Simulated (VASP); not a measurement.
# Lu: single point with RPBE

The system is Lu.

```
Lu
1.0
     3.62349    0.00000    0.00000
    -1.81175    3.13804    0.00000
     0.00000    0.00000   11.61096
Lu
4
Direct
  0.00000 0.00000 0.00000
  0.00000 0.00000 0.50000
  0.33333 0.66667 0.25000
  0.66667 0.33333 0.75000
```

```json
{"Program": "VASP 6.6.1", "Task": "single point", "Functional": "RPBE", "Potentials or basis": "VASP PAW PBE potentials, release 64 (Lu)", "Cutoff": "600 eV", "k mesh": "12 × 12 × 4", "Occupations": "fermi-dirac, width 0.1 eV", "Spin": "no spin polarisation"}
```

| Quantity | Value |
| --- | --- |
| Pressure | -2.8 GPa |
| Band gap on the k mesh | zero (bands 50 and 51 overlap by 1.41 eV) |

Levels at points of the mesh, in eV from the Fermi level:
```tsv
k point	band 48	band 49	band 50	band 51	band 52	band 53
(0.00, 0.00, 0.00)	-2.29	0.13	1.00	1.05	1.97	1.97
(0.50, 0.00, 0.00)	-1.44	-0.46	-0.36	-0.32	0.09	1.04
(0.00, 0.00, 0.50)	-2.97	0.36	0.36	1.87	1.87	2.09
(0.50, 0.00, 0.50)	-1.57	-0.39	-0.39	-0.14	-0.14	1.13
```

Wall time 15 min on 1 thread of Intel(R) Xeon(R) Platinum 8259CL CPU @ 2.50GHz (Skylake/Cascade Lake), on a shared host, peak memory 0.53 GiB.

Caveat: the PAW data sets were made with another functional, which shifts forces and pressure a little; spin-orbit coupling is left out, which moves the levels of the heavy elements.
